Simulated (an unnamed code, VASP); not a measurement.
## Two plane-wave programs on LiH

```xyz
2
Lattice="0.0000 2.0086 2.0086 2.0086 0.0000 2.0086 2.0086 2.0086 0.0000" Properties=species:S:1:pos:R:3 pbc="T T T"
Li   -0.0428    0.0413    0.0032
H     1.9966    2.0064    2.0279
```

Alike in both runs: task single point; functional PBE; k mesh 10 × 10 × 10; occupations gaussian, width 0.1 eV; no spin polarisation.

|  | VASP | unnamed code |
| --- | --- | --- |
| version | VASP 6.6.1 | unnamed code |
| potentials or method | VASP PAW PBE potentials, release 64 (Li_sv, H) | scalar-relativistic, plane waves, PAW |
| plane-wave cutoff (eV) | 520 | 420 |
| valence electrons in the cell | 4 | 4 |

VASP gave:

- gap on the k mesh at the Fermi level (eV): 2.99
- least direct gap on the mesh (eV): 2.99
- rms of the force components (eV/Å): 0.035

Q: Which values does the unnamed code return?

A: gap on the k mesh at the Fermi level (eV): 3.00; least direct gap on the mesh (eV): 3.00; rms of the force components (eV/Å): 0.035.

Atom by atom the forces differ by 0.000 eV/Å (rms over components).

Noted on VASP's run: the cutoff is under 1.25 times that of the potentials, so the pressure is a little rough.

Time and hardware:

|  | VASP | unnamed code |
| --- | --- | --- |
| wall time | not given | 6.4 s |
| run on | 1 core | 1 thread |
| processor | Intel Xeon Platinum 8259CL (Skylake/Cascade Lake) | not recorded |
| launch command | `mpirun -np 1 vasp_std > vasp.out` | `dft run input.yaml --threads 1 --pin off --max-ram 1331MiB --backend cpu --events-out ev --progress --plain --runs-dir out` |

Each time is that of a single run on a host shared with other jobs, which can slow it. A run may also have computed things that aren't shown. The unnamed code was a development build.
